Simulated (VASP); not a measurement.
## Cu2O: single point with PBE

Cu2O:

```
Cu O
1.0
     4.30012   -0.06384    0.04900
     0.00805    4.29159    0.08953
    -0.02396   -0.06043    4.29422
Cu O
4 2
Direct
  0.25514 0.24215 0.25102
  0.25423 0.74217 0.75162
  0.75280 0.74214 0.25104
  0.75407 0.24244 0.75279
  0.00570 0.99334 0.99897
  0.50271 0.49068 0.50529
```

```json
{
  "Program": "VASP 6.6.1",
  "Task": "single point",
  "Functional": "PBE",
  "Potentials or basis": "VASP PAW PBE potentials, release 64 (Cu, O)",
  "Cutoff": "600 eV",
  "k mesh": "6 × 6 × 6",
  "Occupations": "gaussian, width 0.1 eV",
  "Spin": "no spin polarisation",
  "Dipole correction": "no",
  "Further INCAR settings": "ALGO = Normal; EDIFF = 1e-06; NBANDS = 37"
}
```

```yaml
Pressure: 1.0 GPa
Largest_force: 0.028 eV/Å
Band_gap_on_the_k_mesh: 0.47 eV
```

Forces on the atoms (eV/Å):
```
Cu  -0.005 -0.003  0.010
Cu  -0.012  0.009  0.016
Cu   0.017  0.005  0.003
Cu  -0.001  0.001 -0.005
O    0.006  0.000  0.001
O   -0.006 -0.012 -0.025
```

Stress tensor (GPa, compression positive):
```
 0.97  0.04 -0.07
 0.04  1.00 -0.07
-0.07 -0.07  0.98
```

Levels at points of the mesh, in eV from the valence-band top:
| k point | band 25 | band 26 | band 27 | band 28 | band 29 | band 30 | band 31 | band 32 |
| --- | --- | --- | --- | --- | --- | --- | --- | --- |
| (0.00, 0.00, 0.00) | -1.52 | -0.02 | -0.01 | 0.00 | 0.47 | 1.32 | 1.34 | 7.76 |
| (0.50, 0.00, 0.00) | -1.17 | -1.15 | -0.39 | -0.38 | 2.19 | 2.21 | 4.22 | 4.27 |
| (0.00, 0.50, 0.00) | -1.18 | -1.15 | -0.40 | -0.38 | 2.19 | 2.21 | 4.23 | 4.26 |
| (0.50, 0.50, 0.00) | -1.19 | -1.17 | -0.66 | -0.62 | 1.89 | 1.92 | 3.78 | 3.82 |
| (0.00, 0.00, 0.50) | -1.17 | -1.15 | -0.40 | -0.37 | 2.19 | 2.21 | 4.20 | 4.29 |
| (0.50, 0.00, 0.50) | -1.19 | -1.16 | -0.65 | -0.63 | 1.90 | 1.90 | 3.79 | 3.81 |
| (0.00, 0.50, 0.50) | -1.18 | -1.17 | -0.65 | -0.63 | 1.89 | 1.92 | 3.79 | 3.82 |
| (0.50, 0.50, 0.50) | -0.98 | -0.58 | -0.56 | -0.54 | 2.41 | 2.47 | 2.61 | 4.79 |

Run time: 15 min on 1 thread of Oxide Virtual Turin-like Processor, on a shared host, peak memory 0.39 GiB.

Caveat: semilocal functionals underestimate gaps, and a narrow one can read as zero. A k mesh can miss the band edges.
